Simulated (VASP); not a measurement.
Al5BP6:

```
Al B P
1.0
     6.30823    0.00000    0.00000
    -3.15411    5.46308    0.00000
     0.00000    0.00000    5.97800
Al B P
5 1 6
Direct
  0.66667 0.00000 0.00007
  0.33333 0.33333 0.00007
  0.00000 0.66667 0.00007
  0.66667 0.33333 0.50007
  0.33333 0.66667 0.50007
  0.00000 0.00000 0.50007
  0.66667 0.00000 0.37493
  0.33333 0.33333 0.37493
  0.00000 0.66667 0.37493
  0.00000 0.00000 0.87493
  0.66667 0.33333 0.87493
  0.33333 0.66667 0.87493
```

```yaml
Program: VASP 6.6.1
Task: relaxation of cell and atoms
Functional: PBE
Potentials_or_basis: VASP PAW PBE potentials, release 64 (Al, B, P)
Cutoff: 600 eV
k_mesh: 3 × 3 × 4
Occupations: gaussian, width 0.1 eV
Spin: no spin polarisation
```

At the start: pressure 15.7 GPa; volume 17.17 Å³/atom.

**Question.** Where does the relaxation end?

**Answer.** Over 13 steps the energy falls by 247.3 meV/atom and the volume is 19.10 Å³/atom (+11.2 %); space group P31m (No. 157, to 0.1 Å) before and after.

The path:
| step | energy change (eV) | largest force (eV/Å) | pressure (GPa) | volume (Å³) |
| --- | --- | --- | --- | --- |
| 1 | 0.0000 | 3.3407 | 15.65 | 206.02 |
| 2 | -1.6901 | 0.9106 | -8.42 | 260.18 |
| 3 | -2.1532 | 1.5642 | -3.03 | 240.72 |
| 4 | -2.6943 | 0.9141 | -1.85 | 235.15 |
| 5 | -2.8968 | 0.6161 | 0.02 | 229.38 |
| 6 | -2.8986 | 0.5994 | -0.20 | 229.94 |
| 7 | -2.9509 | 0.2431 | 0.20 | 228.68 |
| 8 | -2.9568 | 0.1346 | 0.40 | 228.09 |
| 9 | -2.9620 | 0.1548 | -0.27 | 229.73 |
| 10 | -2.9627 | 0.1311 | -0.10 | 229.31 |
| 11 | -2.9654 | 0.0736 | -0.05 | 229.22 |
| 12 | -2.9667 | 0.0581 | 0.02 | 229.09 |
| 13 | -2.9675 | 0.0166 | -0.01 | 229.17 |

Final structure:
```
Al B P
1.0
     6.53425    0.00000    0.00000
    -3.26712    5.65882    0.00000
     0.00000    0.00000    6.19782
Al B P
5 1 6
Direct
  0.68096 0.00000 0.00024
  0.31904 0.31904 0.00024
  0.00000 0.68096 0.00024
  0.66667 0.33333 0.50043
  0.33333 0.66667 0.50043
  0.00000 0.00000 0.49850
  0.70855 0.00000 0.38589
  0.29145 0.29145 0.38589
  0.00000 0.70855 0.38589
  0.00000 0.00000 0.82517
  0.66667 0.33333 0.88355
  0.33333 0.66667 0.88355
```

The PBE cell relaxation behind this (12 atoms in its input) took 6.8 min on one MPI rank of AMD EPYC 9R45 (Zen 5). Command: `mpirun -np 1 vasp_std > vasp.out`. The host was shared with other jobs.
